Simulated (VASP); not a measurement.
Runs of VASP 6.6.1 on SiC. It takes space group Pm-3m (No. 221, cubic). The conventional cell has a = 2.620 Å, b = 2.620 Å, c = 2.620 Å, α = 90.00°, β = 90.00°, γ = 90.00°. Si (site symmetry m-3m) has 8 C at 2.27 Å and 6 Si at 2.62 Å within 3.0 Å. C (site symmetry m-3m) has 8 Si at 2.27 Å and 6 C at 2.62 Å within 3.0 Å. 

| level | k mesh | cutoff (eV) | smearing | grid for exact exchange (PRECFOCK) | share of exact exchange | screening parameter | gap on the mesh (eV) | pressure (GPa) |
| --- | --- | --- | --- | --- | --- | --- | --- | --- |
| PBE-based screened hybrid with 20 % exact exchange | 4 × 4 × 4 | 520 | fermi-dirac 0.02 eV | Normal | 0.2 | 0.2078 1/Å | none | (a) |
| r2SCAN | 6 × 6 × 6 | 660 | methfessel-paxton 0.001 eV | - | - | - | none | -0.3 |
| r2SCAN | 6 × 6 × 6 | 660 | fermi-dirac 0.001 eV | - | - | - | none | -0.3 |
| r2SCAN | 2 × 2 × 2 | 660 | fermi-dirac 0.02 eV | - | - | - | none | -15.9 |

Alike in all rows: task single point; potentials or basis VASP PAW PBE potentials, release 64 (Si, C); no spin polarisation; cell as given.

**Question.** Fill in the values left out.

**Answer.** (a) -3.6.

Caveats: all runs use coarse meshes; the structure was generated, so it needn't be the stable form of SiC; the PAW data sets were made with another functional, which shifts forces and pressure a little.

A gap of «none» marks levels without a gap at the run's occupations.

Cost: 4 timed runs behind this (inputs of 2 atoms) took 16 to 81 s of wall time each, on one MPI rank of Intel Xeon 8259CL. Launch command: `mpirun -np 1 vasp_std > vasp.out`. The hosts were shared, so the times are rough.
